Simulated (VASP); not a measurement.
Here is a VASP 6.6.1 calculation.

File POSCAR:

```
GaSb
1.0
    0.0000000000      3.0590000000      3.0590000000
    3.0590000000      0.0000000000      3.0590000000
    3.0590000000      3.0590000000      0.0000000000
Ga Sb
1 1
Direct
    0.0000000000      0.0000000000      0.0000000000
    0.2500000000      0.2500000000      0.2500000000
```

The input INCAR.step1:

```
SYSTEM = GaSb
PREC = Accurate
ENCUT = 550
ISMEAR = 0
SIGMA = 0.01
LREAL = .FALSE.
LASPH = .TRUE.
NELM = 120
GGA = PE
ALGO = Normal
EDIFF = 1E-5
LWAVE = .TRUE.
LCHARG = .FALSE.
GGA_COMPAT = .FALSE.
IBRION = 2
ISIF = 3
EDIFFG = -0.005
NELMIN = 4
NSW = 100
```

INCAR.step2

```
SYSTEM = GaSb
PREC = Accurate
ENCUT = 550
EDIFF = 1E-7
ISMEAR = 0
SIGMA = 0.01
LREAL = .FALSE.
LASPH = .TRUE.
NELM = 120
ALGO = Normal
ISIF = 3
LWAVE = .FALSE.
LCHARG = .FALSE.
METAGGA = R2SCAN
LMIXTAU = .TRUE.
LUSE_VDW = .TRUE.
IVDW_NL = 2
BPARAM = 11.95
CPARAM = 0.0093
IBRION = 2
NSW = 100
EDIFFG = -0.01
ISTART = 1
GGA_COMPAT = .FALSE.
NELMIN = 4
```

KPOINTS

```
regular mesh
0
G
  5 5 5
  0 0 0
```

Potentials or basis: VASP PAW PBE potentials, release 64 (Ga_d, Sb).

Run with:

```sh
$ cat potpaw_PBE.64/Ga_d/POTCAR potpaw_PBE.64/Sb/POTCAR > POTCAR
$ cp INCAR.step1 INCAR
$ mpirun -np 1 vasp_std > vasp.out
$ cp INCAR.step2 INCAR
$ mpirun -np 1 vasp_std > vasp.out
```

Task: Predict the space group after relaxing (to 0.1 Å).

Result: F-43m (No. 216).

Task: Estimate the relaxed cell.

Result: a = 4.322 Å, b = 4.322 Å, c = 4.322 Å, α = 60.00°, β = 60.00°, γ = 60.00°.

Task: Estimate the relaxed volume.

Result: 28.54 Å³/atom.

Task: Estimate the band gap on the k mesh.

Result: 0.47 eV.

Final structure:
```yaml
crystal:
  lattice:
    - [0.00000, 3.05584, 3.05584]
    - [3.05584, 0.00000, 3.05584]
    - [3.05584, 3.05584, 0.00000]
  atoms:
    - { symbol: Ga, position: [0.00000, 0.00000, 0.00000] }
    - { symbol: Sb, position: [0.25000, 0.25000, 0.25000] }
```

Caveat: semilocal functionals underestimate gaps, and a narrow one can read as zero; the PAW data sets were made with another functional, which shifts forces and pressure a little; spin-orbit coupling is left out, which moves the levels of the heavy elements; an odd mesh through Γ misses points on the zone boundary, where band edges can lie. r2SCAN opens gaps a little over a GGA but as a rule still falls short of measured ones.

Cost: the VASP run behind this (2 atoms in its input) took 4.5 min (wall time) on one MPI rank of Intel Xeon 8481C. The host was shared with other jobs, which can slow a run.
